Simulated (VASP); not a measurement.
A run of VASP 6.6.1 is set up as follows.

The input INCAR:

```
PREC = Accurate ; ENCUT = 520
EDIFF = 1E-7 ; ISMEAR = 0
SIGMA = 0.15 ; LREAL = Auto
LASPH = True ; NELM = 100
ALGO = Normal ; ISIF = 2
LWAVE = False ; LCHARG = False
GGA = CA ; IBRION = 2
NSW = 80 ; EDIFFG = -0.03
```

The input KPOINTS:

```
Automatic mesh
0
Gamma
  5 6 4
```

POSCAR

```
Be16H
1.0
   -2.2900000000     -3.9663960000      0.0000000000
    3.4350000000     -1.9831980000      0.0000000000
    0.0000000000      0.0000000000      7.1768600000
Be H
16 1
Direct
    0.7500000000      0.5000000000      0.0000000000
    0.5000000000      0.3333333000      0.2500000000
    0.7500000000      0.5000000000      0.5000000000
    0.5000000000      0.3333333000      0.7500000000
    0.5000000000      0.0000000000      0.0000000000
    0.2500000000      0.8333333000      0.2500000000
    0.5000000000      0.0000000000      0.5000000000
    0.2500000000      0.8333333000      0.7500000000
    0.2500000000      0.5000000000      0.0000000000
    0.0000000000      0.3333333000      0.2500000000
    0.2500000000      0.5000000000      0.5000000000
    0.0000000000      0.3333333000      0.7500000000
    0.0000000000      0.0000000000      0.0000000000
    0.7500000000      0.8333333000      0.2500000000
    0.0000000000      0.0000000000      0.5000000000
    0.7500000000      0.8333333000      0.7500000000
    0.4895444000      0.3288185000      0.5622407000
```

Potentials or basis: VASP PAW LDA potentials, release 64 (Be, H).

Launch:

```sh
$ cat potpaw_LDA.64/Be/POTCAR potpaw_LDA.64/H/POTCAR > POTCAR
$ mpirun -np 1 vasp_std > vasp.out
```

(1) Predict the energy gained by relaxing.

(2) Predict the band gap on the k mesh.

## Answers

(1) 20.0 meV/atom.

(2) zero (an odd number of electrons rules out a gap without spin polarisation).

The LDA relaxation behind this (17 atoms in its input) needed 24 min of wall time on one MPI rank of Intel Xeon Platinum 8559C (Emerald Rapids). The host was shared with other jobs.
